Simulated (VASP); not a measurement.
# TePb (CsCl type) (Pm-3m) in VASP: further runs

The runs below take TePb (CsCl type) through relaxation of cell and atoms, with PBE.

Everything below comes from runs of VASP 6.6.1. Logs are shortened: lines on timing, memory, paths and dates and some standing lists are left out, and cuts for length are marked.

## (1) The cell of the first run

It takes space group Pm-3m (No. 221, cubic). The conventional cell has a = 3.555 Å, b = 3.555 Å, c = 3.555 Å, α = 90.00°, β = 90.00°, γ = 90.00°. Pb (site symmetry m-3m) has 8 Te at 3.08 Å and 6 Pb at 3.56 Å within 4.1 Å. Te (site symmetry m-3m) has 8 Pb at 3.08 Å and 6 Te at 3.56 Å within 4.1 Å.

## (2) Relaxation of cell and atoms, PBE, target pressure 31 GPa, at which the enthalpy is minimised

The input, INCAR:

```
SYSTEM = TePb
ALGO     = Normal         ! electronic algorithm
EDIFF    = 1E-7           ! SCF threshold, eV
EDIFFG   = -0.005         ! ionic threshold
ENCUT    = 600            ! plane-wave cutoff, eV
GGA      = PE             ! functional
IBRION   = 2              ! ionic algorithm
ISIF     = 3              ! what is computed and relaxed
ISMEAR   = -1             ! smearing method
LASPH    = .TRUE.         ! aspherical terms in the spheres
LCHARG   = .FALSE.        ! write CHGCAR
LREAL    = .FALSE.        ! projectors in reciprocal space
LWAVE    = .FALSE.        ! write WAVECAR
NELM     = 80             ! most SCF steps
NSW      = 32             ! ionic steps
PREC     = Accurate       ! precision mode
PSTRESS  = 310.0        
SIGMA    = 0.1            ! smearing width, eV
```

The input, KPOINTS:

```
k-points
0
G
  12 12 12
  0 0 0
```

The input, POSCAR:

```
TePb
1.0
    3.5553202855      0.0000000000      0.0000000000
    0.0000000000      3.5553202855      0.0000000000
    0.0000000000      0.0000000000      3.5553202855
Pb Te
1 1
Direct
    0.0000000000      0.0000000000      0.0000000000
    0.5000000000      0.5000000000      0.5000000000
```

Potentials or basis: VASP PAW PBE potentials, release 64 (Pb_d, Te).

Started as:

```bash
cat potpaw_PBE.64/Pb_d/POTCAR potpaw_PBE.64/Te/POTCAR > POTCAR
mpirun -np 1 vasp_std > vasp.out
```

OUTCAR:

```text
SYSTEM = TePb
   EDIFF = 1E-7
   EDIFFG = -0.005
   ENCUT = 600
   GGA = PE
   IBRION = 2
   ISIF = 3
   ISMEAR = -1
   LASPH = .TRUE.
   LREAL = .FALSE.
   NELM = 80
   NSW = 32
   PREC = Accurate
   PSTRESS = 310.0

 ion  position               nearest neighbor table
   1  0.000  0.000  0.000-   2 3.08   2 3.08   2 3.08   2 3.08   2 3.08   2 3.08   2 3.08   2 3.08

   2  0.500  0.500  0.500-   1 3.08   1 3.08   1 3.08   1 3.08   1 3.08   1 3.08   1 3.08   1 3.08

  LATTYP: Found a simple cubic cell.
 ALAT       =     3.5553202855

  Lattice vectors:

 A1 = (   3.5553202855,   0.0000000000,   0.0000000000)
 A2 = (   0.0000000000,   3.5553202855,   0.0000000000)
 A3 = (   0.0000000000,   0.0000000000,   3.5553202855)

Analysis of symmetry for initial positions (statically):
=====================================================================
 Subroutine PRICEL returns:
 Original cell was already a primitive cell.

 Routine SETGRP: Setting up the symmetry group for a
 simple cubic supercell.

 Subroutine GETGRP returns: Found 48 space group operations
 (whereof 48 operations were pure point group operations)
 out of a pool of 48 trial point group operations.

The static configuration has the point symmetry O_h .

Analysis of symmetry for dynamics (positions and initial velocities):
=====================================================================
 Subroutine PRICEL returns:
 Original cell was already a primitive cell.

 Routine SETGRP: Setting up the symmetry group for a
 simple cubic supercell.

 Subroutine GETGRP returns: Found 48 space group operations
 (whereof 48 operations were pure point group operations)
 out of a pool of 48 trial point group operations.

The dynamic configuration has the point symmetry O_h .

 Subroutine INISYM returns: Found 48 space group operations
 (whereof 48 operations are pure point group operations),
 and found     1 'primitive' translations

----------------------------------------------------------------------------------------

                                     Primitive cell

  volume of cell :      44.9403

  direct lattice vectors                    reciprocal lattice vectors
     3.555320286  0.000000000  0.000000000     0.281268611  0.000000000  0.000000000
     0.000000000  3.555320286  0.000000000     0.000000000  0.281268611  0.000000000
     0.000000000  0.000000000  3.555320286     0.000000000  0.000000000  0.281268611

  length of vectors
     3.555320286  3.555320286  3.555320286     0.281268611  0.281268611  0.281268611

  position of ions in fractional coordinates (direct lattice)
[... 94 lines left out ...]
   ISMEAR =    -1;   SIGMA  =   0.10  broadening in eV -4-tet -1-fermi 0-gaus
   EFERMI_NEDOS =   21; number of points for ismear=-14 and -15
   IALGO  =     38    algorithm
   IMIX   =      4    mixing-type and parameters
     AMIX     =   0.40;   BMIX     =  1.00
     AMIX_MAG =   1.60;   BMIX_MAG =  1.00
  volume/ion in A,a.u.               =      22.47       151.64
  Fermi-wavevector in a.u.,A,eV,Ry     =   1.249893  2.361955 21.255457  1.562232
  Thomas-Fermi vector in A             =   2.383912
   LORBIT       =      0    0 simple, 1 ext, 2 COOP (PROOUT), +10 PAW based schemes
   GGA     = PE    functional components
   LHFCALC =     F    Hartree Fock is set to
   AEXX    =    0.0000 exact exchange contribution
   IVDW    =     0    specifies the selected vdW correction
   LEPSILON=     F    determine dielectric tensor
   LRPA    =     F    only Hartree local field effects (RPA)
 conjugate gradient relaxation of ions
 non-spin polarized calculation
  energy-cutoff  :      600.00
  volume of cell :       44.94
 maximum number of plane-waves:      1518
   NGX = 15   NGY = 15   NGZ = 15

 number of electron      20.0000005 magnetization

 Free energy of the ion-electron system (eV)
  ---------------------------------------------------
  ext. energy  EPLUGINS =         0.00000000
  ---------------------------------------------------
  free energy    TOTEN  =        -5.76111149 eV

  energy without entropy =       -5.72113226  energy(sigma->0) =       -5.74112188

 E-fermi :  11.1770     XC(G=0): -11.4125

 val. band max:       11.1723361060   @ k =   0.4167   0.4167   0.2500
 cond. band min:      11.1787096281   @ k =   0.3333   0.0833   0.0000
 fundamental gap:      0.0063735221
 Fermi energy:        11.1769602722

 k-point     1 :       0.0000    0.0000    0.0000
  band No.  band energies     occupation
      1      -6.1579      2.00000
      2      -6.1579      2.00000
      3      -5.9024      2.00000
      4      -5.9024      2.00000
      5      -5.9024      2.00000
      6      -3.8909      2.00000
      7       5.7869      2.00000
      8       8.6699      2.00000
      9       8.6699      2.00000
     10       8.6699      2.00000
     11      14.6379      0.00000
     12      14.6379      0.00000
     13      19.2294      0.00000
     14      19.2294      0.00000
[... 377 lines left out ...]
      1      -6.1858      2.00000
      2      -6.0565      2.00000
      3      -5.9790      2.00000
      4      -5.9583      2.00000
      5      -5.8461      2.00000
      6      -0.6093      2.00000
      7       1.9596      2.00000
      8       5.2552      2.00000
      9       7.1129      2.00000
     10      11.3236      0.37510
     11      14.5118      0.00000
     12      15.2578      0.00000
     13      16.0461      0.00000
     14      18.8857      0.00000

 [... further k-points ...]

------------------------ aborting loop because EDIFF is reached ----------------------------------------

  FORCE on cell =-STRESS in cart. coord.  units (eV):
  Direction    XX          YY          ZZ          XY          YZ          ZX
  --------------------------------------------------------------------------------------
  -------------------------------------------------------------------------------------
  Total        8.6934003      8.6934003      8.6934003      0.0000000      0.0000000     -0.0000000
  in kB      309.9303237    309.9303237    309.9303237      0.0000000      0.0000000     -0.0000000
  external PRESSURE =      -0.0696763 kB  Pullay stress =     310.0000000 kB

 VOLUME and BASIS-vectors are now :
 -----------------------------------------------------------------------------
  energy-cutoff  :      600.00
  volume of cell :       44.94
      direct lattice vectors                 reciprocal lattice vectors
     3.555320286  0.000000000  0.000000000     0.281268611  0.000000000  0.000000000
     0.000000000  3.555320286  0.000000000     0.000000000  0.281268611  0.000000000
     0.000000000  0.000000000  3.555320286     0.000000000  0.000000000  0.281268611

 POSITION                                       TOTAL-FORCE (eV/Angst)
 -----------------------------------------------------------------------------------
      0.00000      0.00000      0.00000         0.000000      0.000000      0.000000
      1.77766      1.77766      1.77766         0.000000      0.000000      0.000000
 -----------------------------------------------------------------------------------
    total drift:                               -0.000000      0.000000     -0.000000

  FREE ENERGIE OF THE ION-ELECTRON SYSTEM (eV)
  ---------------------------------------------------
  free  energy   TOTEN  =        -5.7611114924 eV

  energy  without entropy=       -5.7211322611  energy(sigma->0) =       -5.74112188

  enthalpy is  TOTEN    =         2.9342432360 eV   P V=        8.6953547285

 reached required accuracy - stopping structural energy minimisation
```

OSZICAR:

```text
N       E                     dE             d eps       ncg     rms          rms(c)
DAV:   1     0.162287354229E+03    0.16229E+03   -0.10688E+04  2358   0.173E+03
DAV:   2     0.473533396320E+01   -0.15755E+03   -0.15432E+03  2430   0.389E+02
DAV:   3    -0.558519489001E+01   -0.10321E+02   -0.10150E+02  3150   0.100E+02
DAV:   4    -0.581513597681E+01   -0.22994E+00   -0.22941E+00  2772   0.157E+01
DAV:   5    -0.582403897954E+01   -0.89030E-02   -0.89029E-02  3432   0.304E+00    0.787E+00
DAV:   6    -0.576714672174E+01    0.56892E-01   -0.11683E-01  3448   0.470E+00    0.487E+00
DAV:   7    -0.576220462489E+01    0.49421E-02   -0.37896E-02  3394   0.200E+00    0.771E-01
DAV:   8    -0.576106703011E+01    0.11376E-02   -0.64109E-03  3010   0.108E+00    0.151E-01
DAV:   9    -0.576111983983E+01   -0.52810E-04   -0.43554E-04  2954   0.211E-01    0.719E-02
DAV:  10    -0.576111488462E+01    0.49552E-05   -0.12300E-05  3016   0.405E-02    0.251E-02
DAV:  11    -0.576111243979E+01    0.24448E-05   -0.19166E-06  3078   0.231E-02    0.198E-02
DAV:  12    -0.576111161998E+01    0.81981E-06   -0.12727E-07  1686   0.705E-03    0.486E-03
DAV:  13    -0.576111142022E+01    0.19976E-06   -0.20094E-08  1434   0.201E-03    0.832E-04
DAV:  14    -0.576111149243E+01   -0.72208E-07   -0.56222E-09  1386   0.103E-03
   1 F= 0.29342432E+01 E0= 0.29542329E+01  d E =0.293424E+01
```

It took 20 s on 1 thread of AMD EPYC 9R45 (Zen 5), shared host; peak memory 0.18 GiB.

What came out:

* Free energy: -5.7611 eV
* Pressure after relaxing: 31.0 GPa
* Band gap on the k mesh: zero (bands 10 and 11 overlap by 3.25 eV)

Final structure:
```
CELL_PARAMETERS angstrom
3.55532 0.00000 0.00000
0.00000 3.55532 0.00000
0.00000 0.00000 3.55532
ATOMIC_POSITIONS crystal
Pb 0.00000 0.00000 0.00000
Te 0.50000 0.50000 0.50000
```

Levels at points of the mesh, in eV from the Fermi level:
```csv
k point,band 6,band 7,band 8,band 9,band 10,band 11,band 12,band 13,band 14
"(0.00, 0.00, 0.00)",-15.07,-5.39,-2.51,-2.51,-2.51,3.46,3.46,8.05,8.05
"(0.50, 0.00, 0.00)",-12.71,-10.92,-0.08,-0.08,0.29,0.94,2.63,2.63,4.51
"(0.50, 0.50, 0.00)",-10.78,-8.37,-6.74,-6.74,0.40,4.73,4.73,4.78,6.84
"(0.50, 0.50, 0.50)",-10.15,-6.72,-3.74,-3.74,-3.74,-2.30,-2.30,-2.30,17.42
```

Caveat: the relaxation stopped at its first step, so nothing moved; the cell is relaxed towards a set pressure, so the run minimises the enthalpy, not the energy; spin-orbit coupling is left out, which moves the levels of the heavy elements.

## (3) Relaxation of cell and atoms, PBE, target pressure 31 GPa, at which the enthalpy is minimised

This run uses another cell than the first one, of 23.92 Å³/atom.

The input, INCAR:

```
SYSTEM = TePb
ALGO = Normal ; EDIFF = 1E-7
EDIFFG = -0.005 ; ENCUT = 600
GGA = PE ; IBRION = 2
ISIF = 3 ; ISMEAR = -1
LASPH = .True. ; LCHARG = .False.
LREAL = .False. ; LWAVE = .False.
NELM = 80 ; NSW = 60
PREC = Accurate ; PSTRESS = 310.0
SIGMA = 0.1
```

The input, KPOINTS:

```
k-points
0
Gamma
  12 12 12
  0 0 0
```

The input, POSCAR:

```
TePb
1.0
    3.6299788923      0.0000000000      0.0000000000
    0.0000000000      3.6299788923      0.0000000000
    0.0000000000      0.0000000000      3.6299788923
Pb Te
1 1
Direct
    0.0000000000      0.0000000000      0.0000000000
    0.5000000000      0.5000000000      0.5000000000
```

Potentials or basis: VASP PAW PBE potentials, release 64 (Pb_d, Te).

Started as:

```bash
cat potpaw_PBE.64/Pb_d/POTCAR potpaw_PBE.64/Te/POTCAR > POTCAR
mpirun -np 1 vasp_std > vasp.out
```

Wall time 2.1 min (1 thread of AMD EPYC 9R45 (Zen 5), shared host); peak memory 0.21 GiB.

It converged, with:

```yaml
Free_energy: -5.7613 eV
Relaxed_volume: 22.47 Å³/atom
Relaxed_cell: a = 3.555 Å, b = 3.555 Å, c = 3.555 Å, α = 90.00°, β = 90.00°, γ = 90.00°
Space_group_after_relaxing_to_0.1_Å: Pm-3m (No. 221)
Energy_change_on_relaxing_the_run_minimises_the_enthalpy: +237.8 meV/atom
Ionic_steps: 7
Pressure_after_relaxing: 31.0 GPa
Band_gap_on_the_k_mesh: zero (bands 10 and 11 overlap by 3.25 eV)
```

The path:
| step | energy change (eV) | largest force (eV/Å) | pressure (GPa) | volume (Å³) |
| --- | --- | --- | --- | --- |
| 1 | 0.0000 | 0.0000 | 22.15 | 47.83 |
| 2 | 2.0223 | 0.0000 | 59.27 | 39.25 |
| 3 | 0.4524 | 0.0000 | 30.58 | 45.06 |
| 4 | 0.4719 | 0.0000 | 30.94 | 44.96 |
| 5 | 0.4828 | 0.0000 | 31.14 | 44.90 |
| 6 | 0.4620 | 0.0000 | 30.76 | 45.01 |
| 7 | 0.4757 | 0.0000 | 31.01 | 44.94 |

Final structure:
```cif
data_structure
_symmetry_space_group_name_H-M 'P 1'
_symmetry_Int_Tables_number 1
_cell_length_a 3.5553
_cell_length_b 3.5553
_cell_length_c 3.5553
_cell_angle_alpha 90.000
_cell_angle_beta 90.000
_cell_angle_gamma 90.000
_cell_volume 44.94
loop_
_atom_site_label
_atom_site_type_symbol
_atom_site_fract_x
_atom_site_fract_y
_atom_site_fract_z
_atom_site_occupancy
Pb1 Pb 0.00000 0.00000 0.00000 1
Te1 Te 0.50000 0.50000 0.50000 1
```

Levels at points of the mesh, in eV from the Fermi level:
```
           k point  band 8  band 9  band 10  band 11  band 12  band 13
(0.00, 0.00, 0.00)   -2.51   -2.51    -2.51     3.46     3.46     8.05
(0.50, 0.00, 0.00)   -0.08   -0.08     0.29     0.94     2.63     2.63
(0.50, 0.50, 0.00)   -6.74   -6.74     0.40     4.73     4.73     4.78
(0.50, 0.50, 0.50)   -3.74   -3.74    -3.74    -2.30    -2.30    -2.30
```

Caveat: the cell is relaxed towards a set pressure, so the run minimises the enthalpy, not the energy; spin-orbit coupling is left out, which moves the levels of the heavy elements.
